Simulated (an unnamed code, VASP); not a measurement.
## Two plane-wave programs on MgO

```xyz
8
Lattice="4.1607 0.0000 0.0000 0.0000 -4.1607 0.0000 0.0000 0.0000 -4.1607" Properties=species:S:1:pos:R:3 pbc="T T T"
Mg   -0.0735   -4.2343   -4.6807
Mg    2.0804   -2.0804   -4.1607
Mg    2.0804   -4.1607   -2.0804
Mg    0.0000   -2.0804   -2.0804
O     2.0804    0.0000    0.0000
O     0.0000   -2.0804    0.0000
O     0.0000    0.0000   -2.0804
O     2.0804   -2.0804   -2.0804
```

Alike in both runs: task single point; functional LDA; k mesh 6 × 6 × 6; occupations gaussian, width 0.05 eV; no spin polarisation.

|  | VASP | unnamed code |
| --- | --- | --- |
| version | VASP 6.6.1 | unnamed code |
| potentials or method | VASP PAW LDA potentials, release 64 (Mg, O), cutoff 520 eV | scalar-relativistic, plane waves, PAW |
| valence electrons in the cell | 32 | 64 |

The unnamed code gave:

- gap on the k mesh at the Fermi level (eV): 4.91
- least direct gap on the mesh (eV): 4.91
- pressure (GPa): 12.1
- traceless stress, the component that is largest in VASP (GPa): 21.48
- rms of the force components (eV/Å): 3.242

Task: Which values does VASP return?

Result: gap on the k mesh at the Fermi level (eV): 4.91; least direct gap on the mesh (eV): 4.91; pressure (GPa): 11.2; traceless stress, the component that is largest in VASP (GPa): 23.02; rms of the force components (eV/Å): 3.453.

LDA's correlation is that of Perdew and Zunger in VASP and of Perdew and Wang (1992) in the unnamed code. Atom by atom the forces differ by 0.214 eV/Å (rms over components). VASP's potentials hold 32 valence electrons a cell and the unnamed code's 64, so a difference there can come from the potentials and not from the codes.

How long it took:

- unnamed code: 17 s of wall time on 2 threads of an Arm Neoverse N1, started by `dft run input.yaml --threads 2 --pin off --max-ram 4096MiB --backend cpu --events-out ev --progress --plain --runs-dir out`.

Each time is that of a single run on a shared host, so it is rough. A run may also have computed things that aren't shown. The unnamed code was a development build. These times show the scale of the cost.
